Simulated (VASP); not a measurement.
Write the native input for VASP 6.6.1 that does the following.

```yaml
Task: relaxation of cell and atoms
Functional: PBEsol
Potentials_or_basis: VASP PAW PBE potentials, release 64 (P)
Cutoff: 600 eV
k_mesh: 18 × 18 × 18
Occupations: gaussian, width 0.1 eV
Spin: no spin polarisation
Dipole_correction: no
Further_INCAR_settings: ALGO = Normal; EDIFF = 1e-06; IBRION = 2; EDIFFG = -0.005; NSW = 70; ISIF = 3
```

The structure of P lies in POSCAR:

```
P
1.0
   -1.7067091301      2.4241684268      1.7201900328
    1.7067091301     -2.4241684268      1.7201900328
    1.7067091301      2.4241684268     -1.7201900328
P
2
Direct
    0.7744344120      0.0244344120      0.7500000000
    0.2255655880      0.9755655880      0.2500000000
```

These files were run (other wordings do the same):

INCAR

```
PREC     = Accurate       # precision mode
ENCUT    = 600            # plane-wave cutoff, eV
EDIFF    = 1E-6           # SCF threshold, eV
ISMEAR   = 0              # smearing method
SIGMA    = 0.1            # smearing width, eV
LREAL    = False          # projectors in reciprocal space
LASPH    = True           # aspherical terms in the spheres
NELM     = 80             # most SCF steps
ALGO     = Normal         # electronic algorithm
ISIF     = 3              # what is computed and relaxed
LWAVE    = False          # write WAVECAR
LCHARG   = False          # write CHGCAR
GGA      = PS             # functional
IBRION   = 2              # ionic algorithm
NSW      = 70             # ionic steps
EDIFFG   = -0.005         # ionic threshold
```

KPOINTS

```
Automatic mesh
0
Gamma
  18 18 18
```

Potentials or basis: VASP PAW PBE potentials, release 64 (P).

Launch:

```sh
$ cat potpaw_PBE.64/P/POTCAR > POTCAR
$ mpirun -np 1 vasp_std > vasp.out
```

Results of the run:

```
Relaxed volume                        : 15.07 Å³/atom
Relaxed cell                          : a = 3.496 Å, b = 3.496 Å, c = 3.496 Å, α = 121.73°, β = 89.87°, γ = 118.45°
Space group after relaxing (to 0.1 Å) : Imma (No. 74)
Energy gained by relaxing             : 4.7 meV/atom
Ionic steps                           : 26
Pressure after relaxing               : 0.0 GPa
Largest force after relaxing          : 0.003 eV/Å
Band gap on the k mesh                : zero (bands 5 and 6 overlap by 1.46 eV)
```

Caveat: the PAW data sets were made with another functional, which shifts forces and pressure a little.

Wall time 33 min on 1 thread of Intel(R) Xeon(R) Platinum 8488C (Sapphire Rapids), on a shared host, peak memory 0.39 GiB.
